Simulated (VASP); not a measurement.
A run of VASP 6.6.1 is set up as follows.

Contents of INCAR:

```
SYSTEM = Au3C
PREC = Accurate
ENCUT = 520
EDIFF = 1E-6
ISMEAR = 0
SIGMA = 0.1
LREAL = .FALSE.
LASPH = .TRUE.
NELM = 60
ALGO = Normal
ISIF = 2
LWAVE = .FALSE.
LCHARG = .FALSE.
LDIPOL = .TRUE.
IDIPOL = 3
DIPOL = 0.5 0.5 0.360
GGA = PS
NBANDS = 26
```

File KPOINTS:

```
Automatic mesh
0
G
  9 9 1
  0 0 0
```

File POSCAR:

```
Au3C
1.0
    2.8877312819      0.0000000000      0.0000000000
    0.0000000000      2.8877312819      0.0000000000
    0.0000000000      0.0000000000     19.5329374166
Au C
3 1
Direct
    0.5000000000      0.5000000000      0.2047823077
    0.0000000000      0.0000000000      0.3080165616
    0.5000000000      0.5023586655      0.4162439051
    0.5000000000      0.6666666667      0.5104159725
```

Potentials or basis: VASP PAW PBE potentials, release 64 (Au, C).

Command:

```bash
$ cat potpaw_PBE.64/Au/POTCAR potpaw_PBE.64/C/POTCAR > POTCAR
$ mpirun -np 1 vasp_std > vasp.out
```

Q: What does it give for the largest force?

A: 0.115 eV/Å.

Q: What does it give for the band gap on the k mesh?

A: Zero (an odd number of electrons rules out a gap without spin polarisation).

Forces on the atoms (eV/Å):
```
Au   0.000  0.005  0.072
Au   0.000 -0.007 -0.059
Au   0.000 -0.007 -0.115
C    0.000  0.010  0.102
```

Caveat: the PAW data sets were made with another functional, which shifts forces and pressure a little; spin-orbit coupling is left out, which moves the levels of the heavy elements.

Timing: the PBEsol single point behind this (4 atoms in its input) took 3.4 min of wall time on one MPI rank of AMD EPYC 7R13 (Zen 3). The host was shared with other jobs.
